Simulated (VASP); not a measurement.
# Cu (Fm-3m) in VASP: notebook, part 2 of 2

VASP 6.6.1. Earlier steps stand in the parts before.

### 3 Electric field gradients, PBE (12.43 Å³/atom)

This run uses another cell than the first one, of 12.43 Å³/atom.

File INCAR:

```
SYSTEM = Cu
PREC = Accurate ; ENCUT = 520
EDIFF = 1E-8 ; ISMEAR = -1
SIGMA = 0.03 ; LREAL = .False.
LASPH = .True. ; NELM = 60
ALGO = Normal ; ISIF = 2
LWAVE = .False. ; LCHARG = .False.
GGA = PE ; LEFG = .True.
NBANDS = 12
```

File KPOINTS:

```
regular mesh
0
Gamma
  20 20 20
  0 0 0
```

File POSCAR:

```
Cu
1.0
    0.0000000000      1.8387671158      1.8387671158
    1.8387671158      0.0000000000      1.8387671158
    1.8387671158      1.8387671158      0.0000000000
Cu
1
Direct
    0.0000000000      0.0000000000      0.0000000000
```

Potentials or basis: VASP PAW PBE potentials, release 64 (Cu).

On the command line:

```sh
> cat potpaw_PBE.64/Cu/POTCAR > POTCAR
> mpirun -np 1 vasp_std > vasp.out
```

OUTCAR:

```text
SYSTEM = Cu
   PREC = Accurate
   ENCUT = 520
   EDIFF = 1E-8
   ISMEAR = -1
   LREAL = .False.
   LASPH = .True.
   NELM = 60
   ISIF = 2
   GGA = PE

 ion  position               nearest neighbor table
   1  0.000  0.000  0.000-

  LATTYP: Found a face centered cubic cell.
 ALAT       =     3.6775342316

  Lattice vectors:

 A1 = (   0.0000000000,   1.8387671158,   1.8387671158)
 A2 = (   1.8387671158,   0.0000000000,   1.8387671158)
 A3 = (   1.8387671158,   1.8387671158,   0.0000000000)

Analysis of symmetry for initial positions (statically):
=====================================================================
 Subroutine PRICEL returns:
 Original cell was already a primitive cell.

 Routine SETGRP: Setting up the symmetry group for a
 face centered cubic supercell.

 Subroutine GETGRP returns: Found 48 space group operations
 (whereof 48 operations were pure point group operations)
 out of a pool of 48 trial point group operations.

The static configuration has the point symmetry O_h .

Analysis of symmetry for dynamics (positions and initial velocities):
=====================================================================
 Subroutine PRICEL returns:
 Original cell was already a primitive cell.

 Routine SETGRP: Setting up the symmetry group for a
 face centered cubic supercell.

 Subroutine GETGRP returns: Found 48 space group operations
 (whereof 48 operations were pure point group operations)
 out of a pool of 48 trial point group operations.

The dynamic configuration has the point symmetry O_h .

 Subroutine INISYM returns: Found 48 space group operations
 (whereof 48 operations are pure point group operations),
 and found     1 'primitive' translations

----------------------------------------------------------------------------------------

                                     Primitive cell

  volume of cell :      12.4340

  direct lattice vectors                    reciprocal lattice vectors
     0.000000000  1.838767116  1.838767116    -0.271921330  0.271921330  0.271921330
     1.838767116  0.000000000  1.838767116     0.271921330 -0.271921330  0.271921330
     1.838767116  1.838767116  0.000000000     0.271921330  0.271921330 -0.271921330

  length of vectors
     2.600409393  2.600409393  2.600409393     0.470981560  0.470981560  0.470981560

  position of ions in fractional coordinates (direct lattice)
     0.000000000  0.000000000  0.000000000

  ion indices of the primitive-cell ions
   primitive index   ion index
                 1           1

----------------------------------------------------------------------------------------

 KPOINTS: regular mesh

Automatic generation of k-mesh.
 Grid dimensions read from file:
 generate k-points for:   20   20   20

 Generating k-lattice:

[... 69 lines left out ...]
   POTIM  = 0.5000    time-step for ionic-motion
   TEBEG  =    0.0;   TEEND  =   0.0 temperature during run
   PSTRESS=    0.0 pullay stress
   NELECT =      11.0000    total number of electrons
   NUPDOWN=      -1.0000    fix difference up-down
   EMIN   =  10.00;   EMAX   =-10.00  energy-range for DOS
   EFERMI =   0.00;   METHOD = LEGACY
   ISMEAR =    -1;   SIGMA  =   0.03  broadening in eV -4-tet -1-fermi 0-gaus
   EFERMI_NEDOS =   21; number of points for ismear=-14 and -15
   IALGO  =     38    algorithm
   IMIX   =      4    mixing-type and parameters
     AMIX     =   0.40;   BMIX     =  1.00
     AMIX_MAG =   1.60;   BMIX_MAG =  1.00
  volume/ion in A,a.u.               =      12.43        83.91
  Fermi-wavevector in a.u.,A,eV,Ry     =   1.571577  2.969850 33.604408  2.469854
  Thomas-Fermi vector in A             =   2.673140
   LORBIT       =      0    0 simple, 1 ext, 2 COOP (PROOUT), +10 PAW based schemes
   GGA     = PE    functional components
   LHFCALC =     F    Hartree Fock is set to
   AEXX    =    0.0000 exact exchange contribution
   IVDW    =     0    specifies the selected vdW correction
   LEPSILON=     F    determine dielectric tensor
   LRPA    =     F    only Hartree local field effects (RPA)
 non-spin polarized calculation
  energy-cutoff  :      520.00
  volume of cell :       12.43
 maximum number of plane-waves:       344
   NGX =  9   NGY =  9   NGZ =  9

 number of electron      10.9999987 magnetization

 Free energy of the ion-electron system (eV)
  ---------------------------------------------------
  ext. energy  EPLUGINS =         0.00000000
  ---------------------------------------------------
  free energy    TOTEN  =        -3.72323913 eV

  energy without entropy =       -3.72243184  energy(sigma->0) =       -3.72283548

 E-fermi :   6.9367     XC(G=0): -12.4296

 val. band max:        6.9364738354   @ k =  -0.4500   0.1000   0.0500
 cond. band min:       6.9675334282   @ k =   0.5000   0.3500   0.1500
 fundamental gap:      0.0310595928
 Fermi energy:         6.9366721881

 k-point     1 :       0.0000    0.0000    0.0000
  band No.  band energies     occupation
      1      -2.0016      2.00000
      2       4.0931      2.00000
      3       4.0931      2.00000
      4       4.0931      2.00000
      5       4.8518      2.00000
      6       4.8518      2.00000
      7      29.1453      0.00000
      8      31.3947      0.00000
      9      31.3947      0.00000
     10      31.3947      0.00000
     11      33.8571      0.00000
     12      33.8571      0.00000
[... 331 lines left out ...]
 k-point    24 :      -0.3500    0.0500    0.0000
  band No.  band energies     occupation
      1       1.7086      2.00000
      2       4.1187      2.00000
      3       4.1553      2.00000
      4       4.3001      2.00000
      5       5.1445      2.00000
      6       5.4110      2.00000
      7      13.9497      0.00000
      8      26.1646      0.00000
      9      28.5966      0.00000
     10      29.2844      0.00000
     11      31.7044      0.00000
     12      33.3601      0.00000

 [... further k-points ...]

------------------------ aborting loop because EDIFF is reached ----------------------------------------

  FORCE on cell =-STRESS in cart. coord.  units (eV):
  Direction    XX          YY          ZZ          XY          YZ          ZX
  --------------------------------------------------------------------------------------
  -------------------------------------------------------------------------------------
  Total       -0.3462276     -0.3462276     -0.3462276     -0.0000000     -0.0000000      0.0000000
  in kB      -44.6130654    -44.6130654    -44.6130654     -0.0000000     -0.0000000      0.0000000
  external PRESSURE =     -44.6130654 kB  Pullay stress =       0.0000000 kB

 VOLUME and BASIS-vectors are now :
 -----------------------------------------------------------------------------
  energy-cutoff  :      520.00
  volume of cell :       12.43
      direct lattice vectors                 reciprocal lattice vectors
     0.000000000  1.838767116  1.838767116    -0.271921330  0.271921330  0.271921330
     1.838767116  0.000000000  1.838767116     0.271921330 -0.271921330  0.271921330
     1.838767116  1.838767116  0.000000000     0.271921330  0.271921330 -0.271921330

 POSITION                                       TOTAL-FORCE (eV/Angst)
 -----------------------------------------------------------------------------------
      0.00000      0.00000      0.00000         0.000000      0.000000      0.000000
 -----------------------------------------------------------------------------------
    total drift:                                0.000000      0.000000      0.000000

  FREE ENERGIE OF THE ION-ELECTRON SYSTEM (eV)
  ---------------------------------------------------
  free  energy   TOTEN  =        -3.7232391251 eV

  energy  without entropy=       -3.7224318361  energy(sigma->0) =       -3.72283548

 Electric field gradients (V/A^2)
---------------------------------------------------------------------
 ion       V_xx      V_yy      V_zz      V_xy      V_xz      V_yz
---------------------------------------------------------------------
   1       0.000     0.000     0.000     0.002     0.002     0.002
---------------------------------------------------------------------

 Electric field gradients after diagonalization (V/A^2)
 (convention: |V_zz| > |V_xx| > |V_yy|)
----------------------------------------------------------------------
 ion       V_xx      V_yy      V_zz     asymmetry (V_yy - V_xx)/ V_zz
----------------------------------------------------------------------
   1      -0.002    -0.002     0.004       0.000
----------------------------------------------------------------------

           NMR quadrupolar parameters

 Cq : quadrupolar parameter    Cq=e*Q*V_zz/h
 eta: asymmetry parameters     (V_yy - V_xx)/ V_zz
 Q  : nuclear electric quadrupole moment in mb (millibarn)
----------------------------------------------------------------------
 ion       Cq(MHz)       eta       Q (mb)
----------------------------------------------------------------------
   1       0.000       0.000       1.000
----------------------------------------------------------------------
```

stdout:

```text
POSCAR found type information on POSCAR Cu
 POSCAR found :  1 types and       1 ions
 scaLAPACK will be used
 LDA part: xc-table for (Slater+PW92), standard interpolation
 POSCAR, INCAR and KPOINTS ok, starting setup
 FFT: planning ... GRIDC
 FFT: planning ... GRID_SOFT
 FFT: planning ... GRID
 WAVECAR not read
 entering main loop
ion   1
```

It took 52 s on 1 thread of Intel Xeon 8259CL, shared host; peak memory 0.15 GiB.

What came out:

```yaml
Free_energy: -3.7232 eV
Pressure: -4.5 GPa
Band_gap_on_the_k_mesh: zero (an odd number of electrons rules out a gap without spin polarisation)
Largest_electric_field_gradient_by_atom: zero within the noise of the run
```

Caveat: the cell stands under tension.

### 4 Electric field gradients, PBE (12.43 Å³/atom)

This run uses another cell than the first one, of 12.43 Å³/atom.

File INCAR:

```
PREC = Accurate ; ENCUT = 520
EDIFF = 1E-8 ; ISMEAR = -1
SIGMA = 0.03 ; LREAL = False
LASPH = True ; NELM = 80
ALGO = Normal ; ISIF = 2
LWAVE = False ; LCHARG = False
GGA = PE ; LEFG = True
NBANDS = 12
```

File KPOINTS:

```
Automatic mesh
0
Gamma
  20 20 20
```

POSCAR is that of step 3.

Potentials or basis: VASP PAW PBE potentials, release 64 (Cu).

On the command line:

```sh
> cat potpaw_PBE.64/Cu/POTCAR > POTCAR
> mpirun -np 1 vasp_std > vasp.out
```

OUTCAR:

```text
PREC = Accurate
   ENCUT = 520
   EDIFF = 1E-8
   ISMEAR = -1
   LREAL = False
   LASPH = True
   NELM = 80
   ISIF = 2
   GGA = PE

 ion  position               nearest neighbor table
   1  0.000  0.000  0.000-

  LATTYP: Found a face centered cubic cell.
 ALAT       =     3.6775342316

  Lattice vectors:

 A1 = (   0.0000000000,   1.8387671158,   1.8387671158)
 A2 = (   1.8387671158,   0.0000000000,   1.8387671158)
 A3 = (   1.8387671158,   1.8387671158,   0.0000000000)

Analysis of symmetry for initial positions (statically):
=====================================================================
 Subroutine PRICEL returns:
 Original cell was already a primitive cell.

 Routine SETGRP: Setting up the symmetry group for a
 face centered cubic supercell.
[... 540 lines left out ...]
  in kB      -44.6130654    -44.6130654    -44.6130654     -0.0000000     -0.0000000      0.0000000
  external PRESSURE =     -44.6130654 kB  Pullay stress =       0.0000000 kB

 VOLUME and BASIS-vectors are now :
 -----------------------------------------------------------------------------
  energy-cutoff  :      520.00
  volume of cell :       12.43
      direct lattice vectors                 reciprocal lattice vectors
     0.000000000  1.838767116  1.838767116    -0.271921330  0.271921330  0.271921330
     1.838767116  0.000000000  1.838767116     0.271921330 -0.271921330  0.271921330
     1.838767116  1.838767116  0.000000000     0.271921330  0.271921330 -0.271921330

 POSITION                                       TOTAL-FORCE (eV/Angst)
 -----------------------------------------------------------------------------------
      0.00000      0.00000      0.00000         0.000000      0.000000      0.000000
 -----------------------------------------------------------------------------------
    total drift:                                0.000000      0.000000      0.000000

  FREE ENERGIE OF THE ION-ELECTRON SYSTEM (eV)
  ---------------------------------------------------
  free  energy   TOTEN  =        -3.7232391251 eV

  energy  without entropy=       -3.7224318361  energy(sigma->0) =       -3.72283548

 Electric field gradients (V/A^2)
---------------------------------------------------------------------
 ion       V_xx      V_yy      V_zz      V_xy      V_xz      V_yz
---------------------------------------------------------------------
   1       0.000     0.000     0.000     0.002     0.002     0.002
---------------------------------------------------------------------

 Electric field gradients after diagonalization (V/A^2)
 (convention: |V_zz| > |V_xx| > |V_yy|)
----------------------------------------------------------------------
 ion       V_xx      V_yy      V_zz     asymmetry (V_yy - V_xx)/ V_zz
----------------------------------------------------------------------
   1      -0.002    -0.002     0.004       0.000
----------------------------------------------------------------------

           NMR quadrupolar parameters

 Cq : quadrupolar parameter    Cq=e*Q*V_zz/h
 eta: asymmetry parameters     (V_yy - V_xx)/ V_zz
 Q  : nuclear electric quadrupole moment in mb (millibarn)
----------------------------------------------------------------------
 ion       Cq(MHz)       eta       Q (mb)
----------------------------------------------------------------------
   1       0.000       0.000       1.000
----------------------------------------------------------------------
```

OSZICAR:

```text
N       E                     dE             d eps       ncg     rms          rms(c)
DAV:   1     0.440408524127E+02    0.44041E+02   -0.53907E+03  6776   0.152E+03
DAV:   2    -0.316350920768E+01   -0.47204E+02   -0.43813E+02  6292   0.206E+02
DAV:   3    -0.459179145783E+01   -0.14283E+01   -0.14092E+01  7252   0.406E+01
DAV:   4    -0.460083061310E+01   -0.90392E-02   -0.90378E-02  7032   0.291E+00
DAV:   5    -0.460091655952E+01   -0.85946E-04   -0.85946E-04  7280   0.288E-01    0.758E+00
DAV:   6    -0.413973985153E+01    0.46118E+00   -0.15086E+01  7356   0.724E+01    0.419E+00
DAV:   7    -0.373402702234E+01    0.40571E+00   -0.24725E+00  7352   0.294E+01    0.521E-01
DAV:   8    -0.372522783851E+01    0.87992E-02   -0.58777E-03  7336   0.135E+00    0.339E-01
DAV:   9    -0.372324398092E+01    0.19839E-02   -0.12945E-02  7572   0.196E+00    0.360E-02
DAV:  10    -0.372323927395E+01    0.47070E-05   -0.79625E-05  9232   0.154E-01    0.621E-03
DAV:  11    -0.372323910407E+01    0.16988E-06   -0.59754E-07  7252   0.795E-03    0.777E-04
DAV:  12    -0.372323904526E+01    0.58814E-07   -0.59083E-08  5780   0.400E-03    0.144E-04
DAV:  13    -0.372323912460E+01   -0.79343E-07   -0.25820E-09  4312   0.906E-04    0.277E-05
DAV:  14    -0.372323912508E+01   -0.48044E-09   -0.36148E-10  3700   0.318E-04
   1 F= -.37232391E+01 E0= -.37228355E+01  d E =-.807289E-03
```

It took 48 s on 1 thread of Intel Xeon 8259CL, shared host; peak memory 0.15 GiB.

What came out:

| Property | Result |
| --- | --- |
| Free energy | -3.7232 eV |
| Pressure | -4.5 GPa |
| Band gap on the k mesh | zero (an odd number of electrons rules out a gap without spin polarisation) |
| Largest electric field gradient by atom | zero within the noise of the run |

Caveat: the cell stands under tension.
